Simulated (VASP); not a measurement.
**TiAl3: single point with PBEsol**

The system is TiAl3.

```xyz
12
Lattice="0.0000 -3.9483 0.0000 0.0000 0.0000 -3.9483 11.8450 -1.5793 0.0000" Properties=species:S:1:pos:R:3 pbc="T T T"
Ti    2.9611    0.0000   -3.9483
Ti    6.9094    0.0000   -3.9483
Ti   10.8578    0.0000   -3.9483
Al    0.9869   -1.9742    0.0000
Al    4.9352   -1.9742    0.0000
Al    8.8836   -1.9742    0.0000
Al    0.9869    0.0000   -1.9742
Al    4.9352    0.0000   -1.9742
Al    8.8836    0.0000   -1.9742
Al   10.8578   -1.9742   -1.9742
Al    2.9611   -1.9742   -1.9742
Al    6.9094   -1.9742   -1.9742
```

This cell differs from its parent crystal: the part above a cut slid along it.

- Program: VASP 6.6.1
- Task: single point
- Functional: PBEsol
- Potentials or basis: VASP PAW PBE potentials, release 64 (Ti_sv, Al)
- Cutoff: 500 eV
- k mesh: 12 × 12 × 4
- Occupations: gaussian, width 0.15 eV
- Spin: no spin polarisation
- Dipole correction: no
- Further INCAR settings: ALGO = Normal; EDIFF = 1e-06; NBANDS = 44

| Property | Result |
| --- | --- |
| Pressure | 8.9 GPa |
| Largest force | 8.629 eV/Å |
| Band gap on the k mesh | zero (an odd number of electrons rules out a gap without spin polarisation) |

Forces in eV/Å, atoms in the order of the input:
```
Ti   0.874  0.105  0.000
Ti  -0.150 -0.001  0.000
Ti  -8.309 -2.329  0.000
Al   8.116  2.135  0.000
Al  -0.012 -0.017  0.000
Al   0.155  0.107  0.000
Al   6.485  1.629  0.000
Al  -0.037  0.015  0.000
Al   0.124  0.002  0.000
Al  -7.306 -1.733  0.000
Al   0.063  0.072  0.000
Al  -0.004  0.016  0.000
```

Stress tensor (GPa, compression positive):
```
28.28  6.61  0.00
 6.61  0.49  0.00
 0.00  0.00 -2.06
```

Levels at points of the mesh, in eV from the Fermi level:
```
           k point  band 30  band 31  band 32  band 33  band 34  band 35
(0.00, 0.00, 0.00)    -0.08     0.16     0.18     0.24     0.30     0.35
(0.50, 0.00, 0.00)    -0.67     0.18     0.48     0.57     0.74     0.91
(0.00, 0.50, 0.00)    -0.26    -0.03     0.64     0.72     0.86     1.01
(0.50, 0.50, 0.00)    -2.02    -1.25    -0.88     0.22     0.31     0.87
(0.00, 0.00, 0.50)    -0.14     0.23     0.27     0.31     0.32     0.38
(0.50, 0.00, 0.50)    -0.50    -0.07     0.44     0.59     0.77     0.91
(0.00, 0.50, 0.50)    -0.04     0.46     0.63     0.67     0.76     0.79
(0.50, 0.50, 0.50)    -1.85    -1.29    -0.90    -0.32    -0.09     0.91
```

Wall time 21 min on 1 thread of Intel(R) Xeon(R) Platinum 8488C (Sapphire Rapids), on a shared host, peak memory 1 GiB.

Caveat: the cell differs from its parent crystal (the part above a cut slid along it); the stress differs along the axes, from -2 to 28 GPa; the PAW data sets were made with another functional, which shifts forces and pressure a little.
